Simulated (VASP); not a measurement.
The system is KSr.

```xyz
4
Lattice="4.8511 0.0000 0.0000 0.0000 4.8511 0.0000 0.0000 0.0000 6.1298" Properties=species:S:1:pos:R:3 pbc="T T T"
K     0.0000    2.4256    1.4411
K     2.4256    0.0000    4.6887
Sr    0.0000    0.0000    0.0000
Sr    2.4256    2.4256    0.0000
```

```yaml
Program: VASP 6.6.1
Task: relaxation of cell and atoms
Functional: r2SCAN
Potentials_or_basis: VASP PAW PBE potentials, release 64 (K_sv, Sr_sv)
Cutoff: 600 eV
k_mesh: 4 × 4 × 4
Occupations: gaussian, width 0.1 eV
Spin: no spin polarisation
```

At the start: pressure 11.1 GPa; volume 36.06 Å³/atom.

**Question.** Where does the relaxation end?

**Answer.** Over 19 steps the energy falls by 1828.2 meV/atom and the volume is 64.68 Å³/atom (+79.3 %); space group P4/nmm (No. 129, to 0.1 Å) before, P4/mmm (No. 123, to 0.1 Å).

Step by step:
| step | energy change (eV) | largest force (eV/Å) | pressure (GPa) | volume (Å³) |
| --- | --- | --- | --- | --- |
| 1 | 0.0000 | 2.6518 | 11.08 | 144.26 |
| 2 | -3.4783 | 1.9374 | 4.38 | 202.41 |
| 3 | -5.6839 | 0.9889 | 0.75 | 302.69 |
| 4 | -5.8981 | 0.6399 | -0.20 | 355.51 |
| 5 | -5.9629 | 0.6489 | -0.19 | 349.42 |
| 6 | -6.1581 | 0.6696 | -0.16 | 331.56 |
| 7 | -6.5383 | 0.6796 | -0.03 | 297.68 |
| 8 | -7.0527 | 0.4682 | 0.88 | 237.02 |
| 9 | -7.0109 | 0.2113 | 1.95 | 211.95 |
| 10 | -7.0652 | 0.3748 | 1.28 | 225.88 |
| 11 | -7.1468 | 0.2738 | 1.05 | 230.05 |
| 12 | -7.2755 | 0.0023 | 0.50 | 242.82 |
| 13 | -7.2836 | 0.0679 | 0.37 | 246.77 |
| 14 | -7.2837 | 0.0804 | 0.35 | 247.50 |
| 15 | -7.2973 | 0.0514 | 0.21 | 251.91 |
| 16 | -7.3073 | 0.0167 | -0.13 | 264.35 |
| 17 | -7.3084 | 0.0030 | -0.06 | 261.48 |
| 18 | -7.3105 | 0.0063 | -0.04 | 260.67 |
| 19 | -7.3129 | 0.0144 | 0.00 | 258.72 |

Final structure:
```yaml
crystal:
  lattice:
    - [6.14204, 0.00000, 0.00000]
    - [0.00000, 6.14204, 0.00000]
    - [0.00000, 0.00000, 6.85801]
  atoms:
    - { symbol: K, position: [0.00000, 0.50000, 0.49748] }
    - { symbol: K, position: [0.50000, 0.00000, 0.50252] }
    - { symbol: Sr, position: [0.00000, 0.00000, 0.00000] }
    - { symbol: Sr, position: [0.50000, 0.50000, 0.00000] }
```

Caveat: the volume moved by over 15 % at a fixed basis, so the end points are rough; the PAW data sets were made with another functional, which shifts forces and pressure a little.

Run time: the r2SCAN cell relaxation behind this (4 atoms in its input) needed 62 min of wall time on one MPI rank of Intel Xeon 6975P-C (Granite Rapids). Launch command: `mpirun -np 1 vasp_std > vasp.out`. The host was shared with other jobs, which can slow a run.
